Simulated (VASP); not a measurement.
Input of a VASP 6.6.1 run:

The input INCAR:

```
SYSTEM = MoH6
PREC = Accurate
ENCUT = 500
EDIFF = 1E-7
ISMEAR = 0
SIGMA = 0.15
LREAL = .False.
LASPH = .True.
NELM = 120
ALGO = Normal
ISIF = 3
LWAVE = .False.
LCHARG = .False.
GGA = PE
IBRION = 2
NSW = 36
EDIFFG = -0.08
GGA_COMPAT = .False.
NELMIN = 4
```

The input KPOINTS:

```
regular mesh
0
Gamma
  3 3 4
  0 0 0
```

POSCAR

```
MoH6
1.0
    4.8982005900      0.0000000000      0.0000000000
    0.0000000000      4.8982005900      0.0000000000
    0.0000000000      0.0000000000      3.2186492300
H Mo
6 1
Direct
    0.3749247400      0.5658424300      0.8062566700
    0.6250752600      0.4341575700      0.8062566700
    0.4341575700      0.3749247400      0.8062566700
    0.5658424300      0.6250752600      0.8062566700
    0.0000000000      0.5000000000      0.7202990800
    0.5000000000      0.0000000000      0.7202990800
    0.0000000000      0.0000000000      0.2175298200
```

Potentials or basis: VASP PAW PBE potentials, release 64 (H, Mo_sv).

Run with:

```console
$ cat potpaw_PBE.64/H/POTCAR potpaw_PBE.64/Mo_sv/POTCAR > POTCAR
$ mpirun -np 1 vasp_std > vasp.out
```

Problem. Estimate the relaxed volume.

Solution. 6.27 Å³/atom.

Problem. Predict the relaxed cell.

Solution. a = 3.753 Å, b = 3.753 Å, c = 3.116 Å, α = 90.00°, β = 90.00°, γ = 90.00°.

Forces in eV/Å, atoms in the order of the input:
```
H    0.068 -0.001 -0.028
H   -0.068  0.001 -0.028
H    0.001  0.068 -0.028
H   -0.001 -0.068 -0.028
H    0.000  0.000  0.043
H    0.000  0.000  0.043
Mo   0.000  0.000  0.026
```

Caveat: the k points lie up to 0.56 Å⁻¹ apart in the final cell; the volume moved by over 15 % at a fixed basis, so the end points are rough; the relaxation stopped at a loose force limit of 0.08 eV/Å, so its end isn't a converged minimum.

Timing: the PBE cell relaxation behind this (7 atoms in its input) took 4.8 min of wall time on one MPI rank of Intel Xeon 8481C. The host was shared with other jobs.
